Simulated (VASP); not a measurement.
Sc:

```xyz
2
Lattice="3.3622 0.0000 0.0000 -1.6811 2.9117 0.0000 0.0000 0.0000 5.3581" Properties=species:S:1:pos:R:3 pbc="T T T"
Sc    0.0000    1.9412    1.3395
Sc    1.6811    0.9706    4.0185
```

Base run:

| Property | Result |
| --- | --- |
| Program | VASP 6.6.1 |
| Functional | r2SCAN |
| Potentials or basis | VASP PAW PBE potentials, release 64 (Sc_sv) |
| Cutoff | 550 eV |
| k mesh | 6 × 6 × 4 |
| Occupations | tetrahedron |
| Spin | no spin polarisation |

Its results: band gap on the k mesh zero (bands 11 and 12 overlap by 1.35 eV); pressure -2.3 GPa.

Q: The run is repeated on the same cell with these changes: occupations from tetrahedron to fermi-dirac, width 0.1 eV; hubbard terms from none to Sc d U = 5.0 eV. What comes out?

A: Band gap on the k mesh zero (bands 11 and 12 overlap by 1.66 eV); pressure 5.5 GPa.

Caveats: the PAW data sets were made with another functional, which shifts forces and pressure a little; tetrahedron occupations give inexact forces and stress in metals (at least some runs); the cell stands under pressure (at least some runs); U without spin polarisation on a metal has little footing (at least some runs); the U is typed as a test and isn't derived for this compound (at least some runs).

Wall-clock times with 2 atoms in the input: r2SCAN+U single point, 3.1 min; r2SCAN single point, 4.6 min. They ran on one MPI rank of Intel Xeon (Emerald Rapids). Launch command: `mpirun -np 1 vasp_std > vasp.out`. The times give a sense of scale, and aren't a controlled comparison. The hosts were shared with other jobs.
